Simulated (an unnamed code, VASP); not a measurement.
# Ru: VASP beside the unnamed code

```xyz
2
Lattice="0.0000 3.4423 3.4423 3.4423 0.0000 3.4423 3.4423 3.4423 0.0000" Properties=species:S:1:pos:R:3 pbc="T T T"
Ru    0.0000    0.0000    0.0000
Ru    1.7212    1.7212    1.7212
```

Alike in both runs: task relaxation of cell and atoms; functional PBE; k mesh 6 × 6 × 6; occupations gaussian, width 0.1 eV; no spin polarisation.

|  | VASP | unnamed code |
| --- | --- | --- |
| version | VASP 6.6.1 | unnamed code |
| potentials or method | VASP PAW PBE potentials, release 64 (Ru_pv), cutoff 500 eV | scalar-relativistic, plane waves, PAW |
| valence electrons in the cell | 28 | 32 |

The unnamed code gave:

- gap on the k mesh at the Fermi level, each at its own relaxed structure (eV): none
- relaxed volume (Å³/atom): 20.25
- relaxed length of the cell vector where the two differ most in proportion (Å): 3.854

Problem. Which values does VASP return?

Solution. gap on the k mesh at the Fermi level, each at its own relaxed structure (eV): none; relaxed volume (Å³/atom): 20.33; relaxed length of the cell vector where the two differ most in proportion (Å): 3.860.

A gap of «none» marks a metal or a gap that the smearing closes. VASP's potentials hold 28 valence electrons a cell and the unnamed code's 32, so a difference there can come from the potentials and not from the codes.

Noted on VASP's run: the volume moved by over 15 %.

How long it took:

- unnamed code: 12 s of wall time on 1 thread of an Arm Neoverse V1, started by `dft run input.yaml --threads 1 --pin off --max-ram 2560MiB --backend cpu --events-out ev --progress --plain --runs-dir out`.

Each time is that of a single run on a host shared with other jobs, which can slow it. The unnamed code's time covers its whole relaxation, of 7 steps. The unnamed code was a development build. These times show the scale of the cost.
